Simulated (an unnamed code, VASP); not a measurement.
## GaN: VASP beside the unnamed code

```
Ga N
1.0
     4.50700    0.00000    0.00000
     0.00000   -4.50700    0.00000
     0.00000    0.00000   -4.50700
Ga N
4 4
Direct
  0.00000 0.50000 0.57988
  0.50000 0.00000 0.50000
  0.50000 0.50000 0.00000
  0.00000 0.00000 0.00000
  0.75000 0.75000 0.75000
  0.25000 0.25000 0.75000
  0.25000 0.75000 0.25000
  0.75000 0.25000 0.25000
```

Alike in both runs: task single point; functional LDA; k mesh 6 × 6 × 6; occupations gaussian, width 0.05 eV; no spin polarisation.

|  | VASP | unnamed code |
| --- | --- | --- |
| version | VASP 6.6.1 | unnamed code |
| potentials or method | VASP PAW LDA potentials, release 64 (Ga_d, N), cutoff 520 eV | scalar-relativistic, plane waves, PAW |
| valence electrons in the cell | 72 | 72 |

```tsv
	VASP	unnamed code	unnamed code less VASP
gap on the k mesh at the Fermi level (eV)	1.32	1.31	-0.005
least direct gap on the mesh (eV)	1.32	1.31	-0.005
pressure (GPa)	-1.7	-2.8	-1.03
traceless stress, the component that is largest in VASP (GPa)	5.37	5.14	-0.232
rms of the force components (eV/Å)	1.447	1.422	-0.0255
```

LDA's correlation is that of Perdew and Zunger in VASP and of Perdew and Wang (1992) in the unnamed code. Atom by atom the forces differ by 0.027 eV/Å (rms over components).

Cost of the runs:

|  | VASP | unnamed code |
| --- | --- | --- |
| wall time | not given | 2.9 s |
| run on | 1 core | 2 threads |
| processor | Intel Xeon Platinum 8375C (Ice Lake) | AMD EPYC 9R45 (Zen 5) |
| launch command | `mpirun -np 1 vasp_std > vasp.out` | `dft run input.yaml --threads 2 --pin off --max-ram 5120MiB --backend cpu --events-out ev --progress --plain --runs-dir out` |

Each run was timed once on a host shared with other jobs, which can slow it. A time includes anything else that the run computed. The unnamed code was a development build.
